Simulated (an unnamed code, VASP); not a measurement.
# Ru2S3 in VASP and in the unnamed code

```xyz
5
Lattice="3.9672 0.0000 0.0000 -1.9836 3.4357 0.0000 0.0000 0.0000 7.9755" Properties=species:S:1:pos:R:3 pbc="T T T"
Ru    0.0000    0.0000    2.1692
Ru    0.0000    0.0000    5.8063
S     1.9836    1.1452    2.6645
S     1.9836    1.1452    5.3110
S     0.0000    2.2905    3.9877
```

Alike in both runs: task relaxation of cell and atoms; functional PBE; k mesh 4 × 4 × 2; occupations gaussian, width 0.15 eV; collinear spin.

|  | VASP | unnamed code |
| --- | --- | --- |
| version | VASP 6.6.1 | unnamed code |
| potentials or method | VASP PAW PBE potentials, release 64 (Ru_pv, S) | scalar-relativistic, plane waves, PAW |
| plane-wave cutoff (eV) | 600 | 420 |
| valence electrons in the cell | 46 | 50 |

|  | VASP | unnamed code | unnamed code less VASP |
| --- | --- | --- | --- |
| gap on the k mesh at the Fermi level, each at its own relaxed structure (eV) | none | none | - |
| net moment per atom (μB) | 0.00 | 0.00 | 0.000 |
| relaxed volume (Å³/atom) | 17.26 | 17.16 | -0.102 |
| relaxed length of the cell vector where the two differ most in proportion (Å) | 7.781 | 7.700 | -0.0807 |

A gap of «none» marks a metal or a gap that the smearing closes. VASP's potentials hold 46 valence electrons a cell and the unnamed code's 50, so a difference there can come from the potentials and not from the codes. The unnamed code's warnings: seeded moment not kept.

The k mesh is coarse, so the values compare programs but aren't converged. Noted on VASP's run: the volume moved by over 15 %.

Cost of the runs:

- unnamed code: 84 s of wall time on 1 thread of an Arm Neoverse V1, started by `dft run input.yaml --threads 1 --pin off --max-ram 2560MiB --backend cpu --events-out ev --progress --plain --runs-dir out`.

Each time is that of a single run on a shared host, so it is rough. The unnamed code's time covers its whole relaxation, of 12 steps. The unnamed code was a development build.
